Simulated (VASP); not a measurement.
Input of a VASP 6.6.1 run:

File INCAR:

```
SYSTEM = Sn2F
PREC = Accurate
ENCUT = 520
EDIFF = 1E-6
ISMEAR = 0
SIGMA = 0.1
LREAL = .False.
LASPH = .True.
NELM = 60
ALGO = Normal
ISIF = 2
LWAVE = .False.
LCHARG = .True.
GGA = PE
LELF = .True.
LVHAR = .True.
NBANDS = 24
```

Contents of KPOINTS:

```
Automatic mesh
0
Gamma
  6 6 4
  0 0 0
```

File POSCAR:

```
Sn2F
1.0
    5.1128330138      0.0000000000      0.0000000000
   -2.5564165069      4.4278432753      0.0000000000
    0.0000000000      0.0000000000      2.9037148099
Sn F
2 1
Direct
    0.6666666667      0.3333333333      0.5000000000
    0.3333333333      0.6666666667      0.5000000000
    0.0000000000      0.0000000000      0.0000000000
```

Potentials or basis: VASP PAW PBE potentials, release 64 (Sn_d, F).

Launch:

```console
$ cat potpaw_PBE.64/Sn_d/POTCAR potpaw_PBE.64/F/POTCAR > POTCAR
$ mpirun -np 1 vasp_std > vasp.out
```

Question: Predict the pressure.

Answer: 0.0 GPa.

Question: Estimate the band gap on the k mesh.

Answer: Zero (an odd number of electrons rules out a gap without spin polarisation).

Stress tensor (GPa, compression positive):
```
 0.10  0.00  0.00
 0.00  0.10  0.00
 0.00  0.00 -0.10
```

Caveat: the k points lie up to 0.54 Å⁻¹ apart, too coarse for converged energies and pressures of a metal; spin-orbit coupling is left out, which moves the levels of the heavy elements.

Run time: the PBE single point behind this (3 atoms in its input) needed 30 s on one MPI rank of Intel Xeon Platinum 8559C (Emerald Rapids). The host was shared, so the time is rough.
